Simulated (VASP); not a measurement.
# Ag in VASP: single point with PBEsol+D4

Aim: the single point of Ag with PBEsol+D4.

Everything below comes from runs of VASP 6.6.1. Logs are shortened: lines on timing, memory, paths and dates and some standing lists are left out, and cuts for length are marked.

## 1. The cell of the first run

The cell holds a slab with vacuum, 12 atoms: a = 5.629 Å, b = 5.629 Å, c = 24.904 Å, α = 90.00°, β = 90.00°, γ = 120.00°.

## 2. Single point, PBEsol+D4

The input, INCAR:

```
SYSTEM = Ag
PREC     = Accurate       ! precision mode
ENCUT    = 400            ! plane-wave cutoff, eV
EDIFF    = 1E-6           ! SCF threshold, eV
ISMEAR   = 1              ! smearing method
SIGMA    = 0.1            ! smearing width, eV
LREAL    = .False.        ! projectors in reciprocal space
LASPH    = .True.         ! aspherical terms in the spheres
NELM     = 120            ! most SCF steps
ALGO     = Normal         ! electronic algorithm
ISIF     = 2              ! what is computed and relaxed
LWAVE    = .False.        ! write WAVECAR
LCHARG   = .True.         ! write CHGCAR
LDIPOL   = .True.       
IDIPOL   = 3            
DIPOL    = 0.5 0.5 0.375
GGA      = PS             ! functional
IVDW     = 13             ! dispersion correction
LELF     = .True.         ! ELF
LVHAR    = .True.       
LVACPOTAV= .True.       
NBANDS   = 78             ! bands
GGA_COMPAT= .False.      
NELMDL   = -8
```

The input, KPOINTS:

```
regular mesh
0
Gamma
  9 9 1
  0 0 0
```

The input, POSCAR:

```
Ag
1.0
    0.0000000284      5.6290158937      0.0000000000
   -4.8748707764     -2.8145079222      0.0000000000
    0.0000000000      0.0000000000     24.9039265911
Ag
12
Direct
    0.0000000000      0.0000000000      0.2810801732
    1.0000000000      0.5000000000      0.2810801732
    0.5000000000      1.0000000000      0.2810801732
    0.5000000000      0.5000000000      0.2810801732
    0.3331505951      0.1663954318      0.3753935188
    0.3332448366      0.6668494049      0.3753935188
    0.8333333333      0.1666666667      0.3751660197
    0.8336045682      0.6667551634      0.3753935188
    0.6689800242      0.3355942812      0.4687922373
    0.6644057188      0.8333857430      0.4687922373
    0.1666142570      0.3310199758      0.4687922373
    0.1666666667      0.8333333333      0.4691375720
```

Potentials or basis: VASP PAW PBE potentials, release 64 (Ag).

On the command line:

```bash
$ cat potpaw_PBE.64/Ag/POTCAR > POTCAR
$ mpirun -np 1 vasp_std > vasp.out
```

OUTCAR:

```text
SYSTEM = Ag
   PREC = Accurate
   ENCUT = 400
   EDIFF = 1E-6
   ISMEAR = 1
   LREAL = .False.
   LASPH = .True.
   NELM = 120
   ISIF = 2
   GGA = PS
   IVDW = 13
   NELMDL = -8

 ion  position               nearest neighbor table
   1  0.000  0.000  0.281-   2 2.81   2 2.81   4 2.81   4 2.81   3 2.81   3 2.81   7 2.85   5 2.86
                             8 2.86
   2  0.000  0.500  0.281-   1 2.81   1 2.81   3 2.81   3 2.81   4 2.81   4 2.81   7 2.85   8 2.86
                             6 2.86
   3  0.500  0.000  0.281-   4 2.81   4 2.81   2 2.81   2 2.81   1 2.81   1 2.81   7 2.85   6 2.86
                             5 2.86
   4  0.500  0.500  0.281-   3 2.81   3 2.81   1 2.81   1 2.81   2 2.81   2 2.81   5 2.86   8 2.86
                             6 2.86
   5  0.333  0.166  0.375-   6 2.81   8 2.81   7 2.81   7 2.81   6 2.82   8 2.82  11 2.83  12 2.84
                             9 2.84   1 2.86   3 2.86   4 2.86
   6  0.333  0.667  0.375-   5 2.81   8 2.81   7 2.81   7 2.81   5 2.82   8 2.82  10 2.83  12 2.84
                            11 2.84   3 2.86   2 2.86   4 2.86
   7  0.833  0.167  0.375-   8 2.81   6 2.81   5 2.81   8 2.81   6 2.81   5 2.81   9 2.84  10 2.84
                            11 2.84   2 2.85   3 2.85   1 2.85
   8  0.834  0.667  0.375-   5 2.81   6 2.81   7 2.81   7 2.81   5 2.82   6 2.82   9 2.83  12 2.84
                            10 2.84   2 2.86   1 2.86   4 2.86
   9  0.669  0.336  0.469-  12 2.80  10 2.81  11 2.81  10 2.82  11 2.82  12 2.83   8 2.83   7 2.84
                             5 2.84
  10  0.664  0.833  0.469-  12 2.80   9 2.81  11 2.81   9 2.82  11 2.82  12 2.83   6 2.83   7 2.84
                             8 2.84
  11  0.167  0.331  0.469-  12 2.80  10 2.81   9 2.81  10 2.82   9 2.82  12 2.83   5 2.83   7 2.84
                             6 2.84
  12  0.167  0.833  0.469-  10 2.80   9 2.80  11 2.80  11 2.83   9 2.83  10 2.83   6 2.84   5 2.84
                             8 2.84

  LATTYP: Found a hexagonal cell.
 ALAT       =     5.6290158937
 C/A-ratio  =     4.4242061244

  Lattice vectors:

 A1 = (   0.0000000284,   5.6290158937,   0.0000000000)
 A2 = (  -4.8748707764,  -2.8145079222,   0.0000000000)
 A3 = (   0.0000000000,   0.0000000000,  24.9039265911)

Analysis of symmetry for initial positions (statically):
=====================================================================
 Subroutine PRICEL returns:
 Original cell was already a primitive cell.

 Routine SETGRP: Setting up the symmetry group for a
 hexagonal supercell.

 Subroutine GETGRP returns: Found  3 space group operations
 (whereof  1 operations were pure point group operations)
 out of a pool of 24 trial point group operations.

The static configuration has the point symmetry C_1 .
 The point group associated with its full space group is C_3 .

Analysis of symmetry for dynamics (positions and initial velocities):
=====================================================================
 Subroutine PRICEL returns:
 Original cell was already a primitive cell.

 Routine SETGRP: Setting up the symmetry group for a
 hexagonal supercell.

 Subroutine GETGRP returns: Found  3 space group operations
 (whereof  1 operations were pure point group operations)
 out of a pool of 24 trial point group operations.

The dynamic configuration has the point symmetry C_1 .
 The point group associated with its full space group is C_3 .

 Subroutine INISYM returns: Found  3 space group operations
 (whereof  1 operations are pure point group operations),
 and found     1 'primitive' translations

----------------------------------------------------------------------------------------

                                     Primitive cell

  volume of cell :     683.3818

  direct lattice vectors                    reciprocal lattice vectors
     0.000000028  5.629015894  0.000000000    -0.102566821  0.177650947  0.000000000
    -4.874870776 -2.814507922  0.000000000    -0.205133643  0.000000001  0.000000000
     0.000000000  0.000000000 24.903926591     0.000000000  0.000000000  0.040154310

  length of vectors
     5.629015894  5.629015894 24.903926591     0.205133643  0.205133643  0.040154310

  position of ions in fractional coordinates (direct lattice)
     0.000000000  0.000000000  0.281080173
[... 48 lines left out ...]
 Subroutine IBZKPT returns following result:
 ===========================================

 Found     15 irreducible k-points:

 Following reciprocal coordinates:
            Coordinates               Weight
  0.000000  0.000000  0.000000      1.000000
  0.111111 -0.000000  0.000000      6.000000
  0.222222 -0.000000  0.000000      6.000000
  0.333333 -0.000000  0.000000      6.000000
  0.444444 -0.000000  0.000000      6.000000
  0.111111  0.111111  0.000000      6.000000
  0.222222  0.111111  0.000000      6.000000
 -0.222222  0.333333  0.000000      6.000000
  0.333333  0.111111  0.000000      6.000000
 -0.333333  0.444444  0.000000      6.000000
  0.444444  0.111111  0.000000      6.000000
  0.222222  0.222222  0.000000      6.000000
  0.333333  0.222222  0.000000      6.000000
 -0.333333 -0.444444  0.000000      6.000000
  0.333333  0.333333  0.000000      2.000000
   k-points           NKPTS =     15   k-points in BZ     NKDIM =     15   number of bands    NBANDS=     78
   number of dos      NEDOS =    301   number of ions     NIONS =     12
   total plane-waves  NPLWV = 259200
   dimension x,y,z NGX =    40 NGY =   40 NGZ =  162
   dimension x,y,z NGXF=    80 NGYF=   80 NGZF=  324
   ions per type =              12
   NGX,Y,Z   is equivalent  to a cutoff of  11.81, 11.81, 10.81 a.u.
   NGXF,Y,Z  is equivalent  to a cutoff of  23.63, 23.63, 21.63 a.u.
 SYSTEM =  Ag
   PREC   = accura    normal or accurate (medium, high low for compatibility)
   ISTART =      0    job   : 0-new  1-cont  2-samecut
   ICHARG =      2    charge: 1-file 2-atom 10-const
   ISPIN  =      1    spin polarized calculation?
   LNONCOLLINEAR =      F non collinear calculations
   LSORBIT =      F    spin-orbit coupling
   LASPH  =      T    aspherical Exc in radial PAW
   ENCUT  =  400.0 eV  29.40 Ry    5.42 a.u.   9.18  9.18 40.61*2*pi/ulx,y,z
   NELM   =    120;   NELMIN=  2; NELMDL= -8     # of ELM steps
   EDIFF  = 0.1E-05   stopping-criterion for ELM
   LREAL  =      F    real-space projection
   EDIFFG = 0.1E-04   stopping-criterion for IOM
   NSW    =      0    number of steps for IOM
   IBRION =     -1    ionic relax: 0-MD 1-quasi-New 2-CG
   NFREE  =      0    steps in history (QN), initial steepest desc. (CG)
   ISIF   =      2    stress and relaxation
   ISYM   =      2    0-nonsym 1-usesym 2-fastsym
   POTIM  = 0.5000    time-step for ionic-motion
   TEBEG  =    0.0;   TEEND  =   0.0 temperature during run
   PSTRESS=    0.0 pullay stress
   NELECT =     132.0000    total number of electrons
   NUPDOWN=      -1.0000    fix difference up-down
   EMIN   =  10.00;   EMAX   =-10.00  energy-range for DOS
   EFERMI =   0.00;   METHOD = LEGACY
   ISMEAR =     1;   SIGMA  =   0.10  broadening in eV -4-tet -1-fermi 0-gaus
   EFERMI_NEDOS =   21; number of points for ismear=-14 and -15
   IALGO  =     38    algorithm
   IMIX   =      4    mixing-type and parameters
     AMIX     =   0.40;   BMIX     =  1.00
     AMIX_MAG =   1.60;   BMIX_MAG =  1.00
  volume/ion in A,a.u.               =      56.95       384.31
  Fermi-wavevector in a.u.,A,eV,Ry     =   0.946335  1.788314 12.184702  0.895550
  Thomas-Fermi vector in A             =   2.074323
   LORBIT       =      0    0 simple, 1 ext, 2 COOP (PROOUT), +10 PAW based schemes
   GGA     = PS    functional components
   LHFCALC =     F    Hartree Fock is set to
   AEXX    =    0.0000 exact exchange contribution
   IVDW    =    13    specifies the selected vdW correction
   LEPSILON=     F    determine dielectric tensor
   LRPA    =     F    only Hartree local field effects (RPA)
 non-spin polarized calculation
 Methfessel and Paxton  Order N= 1 SIGMA  =   0.10
  energy-cutoff  :      400.00
  volume of cell :      683.38
 maximum number of plane-waves:     12460
 NGX is ok and might be reduce to    40

 dipolmoment           0.000000      0.000000      0.000383 electrons x Angstroem

 number of electron     131.9999981 magnetization

 dipolmoment           0.000000      0.000000     -0.000967 electrons x Angstroem

 Free energy of the ion-electron system (eV)
  ---------------------------------------------------
  ext. energy  EPLUGINS =         0.00000000
  ---------------------------------------------------
  free energy    TOTEN  =       -36.10150371 eV

  energy without entropy =      -36.09500150  energy(sigma->0) =      -36.09933631

 E-fermi :  -0.6813     XC(G=0):  -4.2960

 val. band max:       -0.6886674774   @ k =   0.2222  -0.0000   0.0000
 cond. band min:      -0.6732552065   @ k =   0.4444   0.1111   0.0000
 fundamental gap:      0.0154122710
 Fermi energy:        -0.6813046073

 k-point     1 :       0.0000    0.0000    0.0000
  band No.  band energies     occupation
      1      -8.3824      2.00000
      2      -7.3209      2.00000
      3      -7.2913      2.00000
      4      -7.2913      2.00000
      5      -7.2909      2.00000
      6      -7.2396      2.00000
[... 1204 lines left out ...]
     77       5.1984      0.00000
     78       5.1999      0.00000

------------------------ aborting loop because EDIFF is reached ----------------------------------------

  DFT-D4 for vdW energy calculation

  Edisp (eV):   -2.78848

  FORCE on cell =-STRESS in cart. coord.  units (eV):
  Direction    XX          YY          ZZ          XY          YZ          ZX
  --------------------------------------------------------------------------------------
  -------------------------------------------------------------------------------------
  Total      -1.38930    -1.38930    -0.88204    -0.00000     0.00000     0.00000
  in kB      -3.25718    -3.25718    -2.06794    -0.00000     0.00000     0.00000
  external pressure =       -2.86 kB  Pullay stress =        0.00 kB

 VOLUME and BASIS-vectors are now :
 -----------------------------------------------------------------------------
  energy-cutoff  :      400.00
  volume of cell :      683.38
      direct lattice vectors                 reciprocal lattice vectors
     0.000000028  5.629015894  0.000000000    -0.102566821  0.177650947  0.000000000
    -4.874870776 -2.814507922  0.000000000    -0.205133643  0.000000001  0.000000000
     0.000000000  0.000000000 24.903926591     0.000000000  0.000000000  0.040154310

 POSITION                                       TOTAL-FORCE (eV/Angst)
 -----------------------------------------------------------------------------------
      0.00000      0.00000      7.00000         0.002037      0.003564      0.045619
     -2.43744     -1.40725      7.00000        -0.004105     -0.000018      0.045619
      0.00000      2.81451      7.00000         0.002068     -0.003546      0.045619
     -2.43744      1.40725      7.00000        -0.000000     -0.000000      0.055600
     -0.81116      1.40699      9.34877        -0.010462      0.009800     -0.066232
     -3.25080     -0.00101      9.34877         0.013718      0.004161     -0.066232
     -0.81248      4.22176      9.34311        -0.000000     -0.000000     -0.044934
     -3.25035      2.81579      9.34877        -0.003256     -0.013961     -0.066232
     -1.63598      2.82117     11.67477         0.044431     -0.023983      0.017331
     -4.06265      1.39438     11.67477        -0.001446      0.050470      0.017331
     -1.61368      0.00622     11.67477        -0.042985     -0.026487      0.017331
     -4.06239     -1.40725     11.68337        -0.000000     -0.000000     -0.000822
 -----------------------------------------------------------------------------------
    total drift:                               -0.000000     -0.000001     -0.000812

  FREE ENERGIE OF THE ION-ELECTRON SYSTEM (eV)
  ---------------------------------------------------
  free  energy   TOTEN  =       -38.8899837957 eV

  energy  without entropy=      -38.8834815897  energy(sigma->0) =      -38.88781639

 vacuum level on the upper side and lower side of the slab         3.890         3.896
```

Wall time 40 min (1 thread of Intel Xeon 8259CL, shared host); peak memory 0.73 GiB.

Results:

```
Free energy                : -38.8900 eV
Largest force              : 0.068 eV/Å
Band gap on the k mesh     : zero (bands 66 and 67 overlap by 0.64 eV)
Dispersion energy per atom : -0.232 eV
```

Forces on the atoms (eV/Å):
```
Ag   0.002  0.004  0.046
Ag  -0.004  0.000  0.046
Ag   0.002 -0.004  0.046
Ag   0.000  0.000  0.056
Ag  -0.010  0.010 -0.066
Ag   0.014  0.004 -0.066
Ag   0.000  0.000 -0.045
Ag  -0.003 -0.014 -0.066
Ag   0.044 -0.024  0.017
Ag  -0.001  0.050  0.017
Ag  -0.043 -0.026  0.017
Ag   0.000  0.000 -0.001
```

Caveat: the PAW data sets were made with another functional, which shifts forces and pressure a little.
